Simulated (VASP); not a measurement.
Crystal: PtS2.

```
Pt S
1.0
     3.54320    0.00000    0.00000
    -1.77160    3.06850    0.00000
     0.00000    0.00000    5.03880
Pt S
1 2
Direct
  0.00000 0.00000 0.00000
  0.33333 0.66667 0.22700
  0.66667 0.33333 0.77300
```

```yaml
Program: VASP 6.6.1
Task: relaxation of cell and atoms
Functional: r2SCAN
Potentials_or_basis: VASP PAW PBE potentials, release 64 (Pt, S)
Cutoff: 550 eV
k_mesh: 6 × 6 × 4
Occupations: gaussian, width 0.1 eV
Spin: no spin polarisation
```

At the start: pressure 9.3 GPa; volume 18.26 Å³/atom.

Where does the relaxation end?

Over 16 steps the energy falls by 43.9 meV/atom and the volume is 20.42 Å³/atom (+11.8 %); space group P-3m1 (No. 164, to 0.1 Å) before and after.

The path:
```
step  energy change (eV)  largest force (eV/Å)  pressure (GPa)  volume (Å³)
   1              0.0000                1.2130            9.28        54.78
   2              0.2107                1.2954          -12.66        63.61
   3             -0.1039                0.1358           -0.72        57.76
   4             -0.1040                0.1689           -0.43        57.65
   5             -0.1172                0.0332           -0.17        57.56
   6             -0.1213                0.1012            0.07        57.45
   7             -0.1213                0.0957            0.06        57.45
   8             -0.1223                0.0577            0.36        57.51
   9             -0.1235                0.0181            0.95        57.63
  10             -0.1236                0.0524            1.21        57.68
  11             -0.1238                0.0522            1.19        57.72
  12             -0.1244                0.0512            1.14        57.83
  13             -0.1256                0.0495            1.02        58.06
  14             -0.1275                0.0459            0.82        58.52
  15             -0.1302                0.0397            0.46        59.43
  16             -0.1316                0.0334           -0.10        61.26
```

Final structure:
```xyz
3
Lattice="3.5545 0.0000 0.0000 -1.7773 3.0783 0.0000 0.0000 0.0000 5.5987" Properties=species:S:1:pos:R:3 pbc="T T T"
Pt    1.7773    3.0783    5.5987
S     0.0000    2.0522    1.2270
S     1.7773    1.0261    4.3717
```

Caveat: the PAW data sets were made with another functional, which shifts forces and pressure a little; the relaxation stopped at a loose force limit of 0.05 eV/Å, so its end isn't a converged minimum.

The r2SCAN cell relaxation behind this (3 atoms in its input) needed 39 min (wall time) on one MPI rank of Intel Xeon 8259CL. The command was `mpirun -np 1 vasp_std > vasp.out`. The host was shared with other jobs.
